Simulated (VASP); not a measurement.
# MgSi4N2 (Immm) in VASP: a series of runs

The runs below take MgSi4N2 through single point, with PBE.

All numbers are computed with VASP 6.6.1; they aren't measurements. Logs are shortened: lines on timing, memory, paths and dates and some standing lists are left out, and cuts for length are marked.

## (1) The cell of the first run

Symmetry: Immm, No. 71, orthorhombic system. The conventional cell has a = 3.614 Å, b = 6.663 Å, c = 9.035 Å, α = 90.00°, β = 90.00°, γ = 90.00°. Within 3.0 Å of Mg (site symmetry mmm) lie 4 N at 2.29 Å. Within 2.3 Å of Si (site symmetry m) lie 1 N at 1.76 Å. Within 2.3 Å of N (site symmetry m2m) lie 2 Si at 1.76 Å and 2 Mg at 2.29 Å.

## (2) Single point, PBE (15.54 Å³/atom)

Input file INCAR:

```
  PREC = Accurate
  ENCUT = 600
  EDIFF = 1E-6
  ISMEAR = 0
  SIGMA = 0.1
  LREAL = False
  LASPH = True
  NELM = 120
  ALGO = Normal
  ISIF = 2
  LWAVE = False
  LCHARG = True
  GGA = PE
  LELF = True
  LVHAR = True
  NBANDS = 23
  GGA_COMPAT = False
```

Input file KPOINTS:

```
Automatic mesh
0
Gamma
  10 10 10
```

Input file POSCAR:

```
MgSi4N2
1.0
   -1.8069988667      3.3313785286      4.5172828392
    1.8069988667     -3.3313785286      4.5172828392
    1.8069988667      3.3313785286     -4.5172828392
Mg Si N
1 4 2
Direct
    0.0000000000      0.0000000000      0.0000000000
    0.4948558838      0.6782319532      0.8166239306
    0.5051441162      0.3217680468      0.1833760694
    0.8616080227      0.6782319532      0.1833760694
    0.1383919773      0.3217680468      0.8166239306
    0.7883593505      0.5000000000      0.2883593505
    0.2116406495      0.5000000000      0.7116406495
```

Potentials or basis: VASP PAW PBE potentials, release 64 (Mg, Si, N).

Launch:

```sh
$ cat potpaw_PBE.64/Mg/POTCAR potpaw_PBE.64/Si/POTCAR potpaw_PBE.64/N/POTCAR > POTCAR
$ mpirun -np 1 vasp_std > vasp.out
```

OUTCAR:

```text
PREC = Accurate
   ENCUT = 600
   EDIFF = 1E-6
   ISMEAR = 0
   LREAL = False
   LASPH = True
   NELM = 120
   ISIF = 2
   GGA = PE

 ion  position               nearest neighbor table
   1  0.000  0.000  0.000-   7 2.29   6 2.29   7 2.29   6 2.29   5 3.15   4 3.15   3 3.15   2 3.15
                             5 3.21   4 3.21   3 3.21   2 3.21   2 3.21   3 3.21   4 3.21   5 3.21
   2  0.495  0.678  0.817-   7 1.76   3 2.39   3 2.39   4 2.44   1 3.15   1 3.21   1 3.21
   3  0.505  0.322  0.183-   6 1.76   2 2.39   2 2.39   5 2.44   1 3.15   1 3.21   1 3.21
   4  0.862  0.678  0.183-   6 1.76   5 2.39   5 2.39   2 2.44   1 3.15   1 3.21   1 3.21
   5  0.138  0.322  0.817-   7 1.76   4 2.39   4 2.39   3 2.44   1 3.15   1 3.21   1 3.21
   6  0.788  0.500  0.288-   3 1.76   4 1.76   1 2.29   1 2.29
   7  0.212  0.500  0.712-   2 1.76   5 1.76   1 2.29   1 2.29

  LATTYP: Found a body centered orthorhombic cell.
 ALAT       =     3.6139977334
 B/A-ratio  =     1.8435974643
 C/A-ratio  =     2.4998813903

  Lattice vectors:

 A1 = (  -1.8069988667,   3.3313785286,   4.5172828392)
 A2 = (   1.8069988667,  -3.3313785286,   4.5172828392)
 A3 = (   1.8069988667,   3.3313785286,  -4.5172828392)

Analysis of symmetry for initial positions (statically):
=====================================================================
 Subroutine PRICEL returns:
 Original cell was already a primitive cell.

 Routine SETGRP: Setting up the symmetry group for a
 body centered orthorhombic supercell.

 Subroutine GETGRP returns: Found  8 space group operations
 (whereof  8 operations were pure point group operations)
 out of a pool of  8 trial point group operations.

The static configuration has the point symmetry D_2h.

Analysis of symmetry for dynamics (positions and initial velocities):
=====================================================================
 Subroutine PRICEL returns:
 Original cell was already a primitive cell.

 Routine SETGRP: Setting up the symmetry group for a
 body centered orthorhombic supercell.

 Subroutine GETGRP returns: Found  8 space group operations
 (whereof  8 operations were pure point group operations)
 out of a pool of  8 trial point group operations.

The dynamic configuration has the point symmetry D_2h.

 Subroutine INISYM returns: Found  8 space group operations
 (whereof  8 operations are pure point group operations),
 and found     1 'primitive' translations

----------------------------------------------------------------------------------------

                                     Primitive cell

  volume of cell :     108.7725

  direct lattice vectors                    reciprocal lattice vectors
    -1.806998867  3.331378529  4.517282839     0.000000000  0.150088018  0.110686007
     1.806998867 -3.331378529  4.517282839     0.276701889  0.000000000  0.110686007
     1.806998867  3.331378529 -4.517282839     0.276701889  0.150088018  0.000000000

  length of vectors
     5.896538989  5.896538989  5.896538989     0.186488083  0.298019005  0.314786195

  position of ions in fractional coordinates (direct lattice)
     0.000000000  0.000000000  0.000000000
     0.494855884  0.678231953  0.816623931
     0.505144116  0.321768047  0.183376069
     0.861608023  0.678231953  0.183376069
     0.138391977  0.321768047  0.816623931
     0.788359351  0.500000000  0.288359351
     0.211640649  0.500000000  0.711640649

  ion indices of the primitive-cell ions
   primitive index   ion index
                 1           1
                 2           2
                 3           3
                 4           4
                 5           5
                 6           6
                 7           7

----------------------------------------------------------------------------------------

 KPOINTS: Automatic mesh

Automatic generation of k-mesh.
 Grid dimensions read from file:
 generate k-points for:   10   10   10

 Generating k-lattice:

  Cartesian coordinates                     Fractional coordinates (reciprocal lattice)
     0.000000000  0.015008802  0.011068601     0.100000000 -0.000000000  0.000000000
     0.027670189  0.000000000  0.011068601     0.000000000  0.100000000  0.000000000
     0.027670189  0.015008802  0.000000000     0.000000000 -0.000000000  0.100000000

  Length of vectors
     0.018648808  0.029801901  0.031478619

  Shift w.r.t. Gamma in fractional coordinates (k-lattice)
     0.000000000  0.000000000  0.000000000

 Subroutine IBZKPT returns following result:
 ===========================================

 Found    171 irreducible k-points:

 Following reciprocal coordinates:
            Coordinates               Weight
  0.000000  0.000000  0.000000      1.000000
  0.100000 -0.000000  0.000000      4.000000
  0.200000 -0.000000  0.000000      4.000000
  0.300000 -0.000000  0.000000      4.000000
  0.400000 -0.000000  0.000000      4.000000
  0.500000  0.000000  0.000000      2.000000
[... 16 lines left out ...]
 -0.400000  0.200000 -0.000000      8.000000
 -0.300000  0.200000 -0.000000      8.000000
 [... further k-points ...]
   k-points           NKPTS =    171   k-points in BZ     NKDIM =    171   number of bands    NBANDS=     23
   number of dos      NEDOS =    301   number of ions     NIONS =      7
   total plane-waves  NPLWV = 110592
   dimension x,y,z NGX =    48 NGY =   48 NGZ =   48
   dimension x,y,z NGXF=    96 NGYF=   96 NGZF=   96
   ions per type =               1   4   2
   NGX,Y,Z   is equivalent  to a cutoff of  13.53, 13.53, 13.53 a.u.
   NGXF,Y,Z  is equivalent  to a cutoff of  27.07, 27.07, 27.07 a.u.
 SYSTEM =  unknown system
   PREC   = accura    normal or accurate (medium, high low for compatibility)
   ISTART =      0    job   : 0-new  1-cont  2-samecut
   ICHARG =      2    charge: 1-file 2-atom 10-const
   ISPIN  =      1    spin polarized calculation?
   LNONCOLLINEAR =      F non collinear calculations
   LSORBIT =      F    spin-orbit coupling
   LASPH  =      T    aspherical Exc in radial PAW
   ENCUT  =  600.0 eV  44.10 Ry    6.64 a.u.  11.78 11.78 11.78*2*pi/ulx,y,z
   NELM   =    120;   NELMIN=  2; NELMDL= -5     # of ELM steps
   EDIFF  = 0.1E-05   stopping-criterion for ELM
   LREAL  =      F    real-space projection
   EDIFFG = 0.1E-04   stopping-criterion for IOM
   NSW    =      0    number of steps for IOM
   IBRION =     -1    ionic relax: 0-MD 1-quasi-New 2-CG
   NFREE  =      0    steps in history (QN), initial steepest desc. (CG)
   ISIF   =      2    stress and relaxation
   ISYM   =      2    0-nonsym 1-usesym 2-fastsym
   POTIM  = 0.5000    time-step for ionic-motion
   TEBEG  =    0.0;   TEEND  =   0.0 temperature during run
   PSTRESS=    0.0 pullay stress
   NELECT =      28.0000    total number of electrons
   NUPDOWN=      -1.0000    fix difference up-down
   EMIN   =  10.00;   EMAX   =-10.00  energy-range for DOS
   EFERMI =   0.00;   METHOD = LEGACY
   ISMEAR =     0;   SIGMA  =   0.10  broadening in eV -4-tet -1-fermi 0-gaus
   EFERMI_NEDOS =   21; number of points for ismear=-14 and -15
   IALGO  =     38    algorithm
   IMIX   =      4    mixing-type and parameters
     AMIX     =   0.40;   BMIX     =  1.00
     AMIX_MAG =   1.60;   BMIX_MAG =  1.00
  volume/ion in A,a.u.               =      15.54       104.86
  Fermi-wavevector in a.u.,A,eV,Ry     =   1.041409  1.967977 14.755950  1.084532
  Thomas-Fermi vector in A             =   2.176028
   LORBIT       =      0    0 simple, 1 ext, 2 COOP (PROOUT), +10 PAW based schemes
   GGA     = PE    functional components
   LHFCALC =     F    Hartree Fock is set to
   AEXX    =    0.0000 exact exchange contribution
   IVDW    =     0    specifies the selected vdW correction
   LEPSILON=     F    determine dielectric tensor
   LRPA    =     F    only Hartree local field effects (RPA)
 non-spin polarized calculation
 Gauss-broadening in eV      SIGMA  =   0.10
  energy-cutoff  :      600.00
  volume of cell :      108.77
 maximum number of plane-waves:      3658
   NGX = 23   NGY = 23   NGZ = 23

 number of electron      28.0000000 magnetization

 Free energy of the ion-electron system (eV)
  ---------------------------------------------------
  ext. energy  EPLUGINS =         0.00000000
  ---------------------------------------------------
  free energy    TOTEN  =       -41.91730206 eV

  energy without entropy =      -41.91375194  energy(sigma->0) =      -41.91552700

 E-fermi :   6.2699     XC(G=0):  -9.7458

 val. band max:        6.2646956918   @ k =  -0.4000  -0.4000   0.4000
 cond. band min:       6.2957486557   @ k =  -0.2000  -0.2000   0.1000
 fundamental gap:      0.0310529639
 Fermi energy:         6.2699379279

 k-point     1 :       0.0000    0.0000    0.0000
  band No.  band energies     occupation
      1     -10.2582      2.00000
      2      -9.4538      2.00000
      3      -3.9505      2.00000
      4      -3.6173      2.00000
      5      -2.1670      2.00000
      6      -0.2707      2.00000
[... 15 lines left out ...]
     22      10.0939      0.00000
     23      12.7600      0.00000

 k-point     2 :       0.1000   -0.0000    0.0000
  band No.  band energies     occupation
      1     -10.2397      2.00000
      2      -9.4722      2.00000
      3      -3.9934      2.00000
      4      -3.6956      2.00000
      5      -2.0374      2.00000
      6      -0.3075      2.00000
[... 15 lines left out ...]
     22      10.1595      0.00000
     23      12.7299      0.00000

 k-point     3 :       0.2000   -0.0000    0.0000
  band No.  band energies     occupation
      1     -10.1862      2.00000
      2      -9.5257      2.00000
      3      -4.1020      2.00000
      4      -3.8581      2.00000
      5      -1.7226      2.00000
      6      -0.2494      2.00000
[... 15 lines left out ...]
     22      10.7898      0.00000
     23      12.6958      0.00000
[... 495 lines left out ...]
 k-point    23 :      -0.4000    0.2000   -0.0000
  band No.  band energies     occupation
      1      -9.9500      2.00000
      2      -9.5886      2.00000
      3      -4.2532      2.00000
      4      -3.3384      2.00000
      5      -1.4911      2.00000
      6       0.4297      2.00000
[... 15 lines left out ...]
     22      11.7136      0.00000
     23      12.3414      0.00000

 k-point    24 :      -0.3000    0.2000   -0.0000
  band No.  band energies     occupation
      1     -10.0300      2.00000
      2      -9.5108      2.00000
      3      -4.0760      2.00000
      4      -3.2610      2.00000
      5      -1.8669      2.00000
      6       0.3235      2.00000
[... 15 lines left out ...]
     22      11.9069      0.00000
     23      12.3989      0.00000

 [... further k-points ...]
[... 5 lines left out ...]
  --------------------------------------------------------------------------------------
  -------------------------------------------------------------------------------------
  Total       -2.0979341     -2.1111361     -2.0664961      0.0000000      0.0000000      0.0000000
  in kB      -30.9017654    -31.0962259    -30.4386948      0.0000000      0.0000000      0.0000000
  external PRESSURE =     -30.8122287 kB  Pullay stress =       0.0000000 kB

 VOLUME and BASIS-vectors are now :
 -----------------------------------------------------------------------------
  energy-cutoff  :      600.00
  volume of cell :      108.77
      direct lattice vectors                 reciprocal lattice vectors
    -1.806998867  3.331378529  4.517282839     0.000000000  0.150088018  0.110686007
     1.806998867 -3.331378529  4.517282839     0.276701889  0.000000000  0.110686007
     1.806998867  3.331378529 -4.517282839     0.276701889  0.150088018  0.000000000

 POSITION                                       TOTAL-FORCE (eV/Angst)
 -----------------------------------------------------------------------------------
      0.00000      0.00000      0.00000         0.000000     -0.000000      0.000000
      1.80700      2.10959      1.61025         0.000000     -0.007963      0.007799
      0.00000      1.22179      2.90703         0.000000      0.007963     -0.007799
     -0.00000      1.22179      6.12753         0.000000      0.007963      0.007799
      1.80700      2.10959     -1.61025        -0.000000     -0.007963     -0.007799
      0.00000      1.92127      4.51728         0.000000     -0.000083      0.000000
      1.80700      1.41011      0.00000         0.000000      0.000083      0.000000
 -----------------------------------------------------------------------------------
    total drift:                                0.000000      0.000000     -0.000000

  FREE ENERGIE OF THE ION-ELECTRON SYSTEM (eV)
  ---------------------------------------------------
  free  energy   TOTEN  =       -41.9173020648 eV

  energy  without entropy=      -41.9137519413  energy(sigma->0) =      -41.91552700
```

Run time: 13 min. Hardware: 1 thread of Oxide Virtual Turin-like, shared host; peak memory 0.63 GiB.

What came out:

```
Free energy            : -41.9173 eV
Pressure               : -3.1 GPa
Largest force          : 0.011 eV/Å
Band gap on the k mesh : zero (bands 14 and 15 overlap by 1.53 eV)
```

Forces in eV/Å, atoms in the order of the input:
```
Mg   0.000  0.000  0.000
Si   0.000 -0.008  0.008
Si   0.000  0.008 -0.008
Si   0.000  0.008  0.008
Si   0.000 -0.008 -0.008
N    0.000  0.000  0.000
N    0.000  0.000  0.000
```

Caveat: the cell stands under tension.

[end of part 1 of 2]

The gap in the log of VASP goes by the Fermi energy; the results here count the filled bands.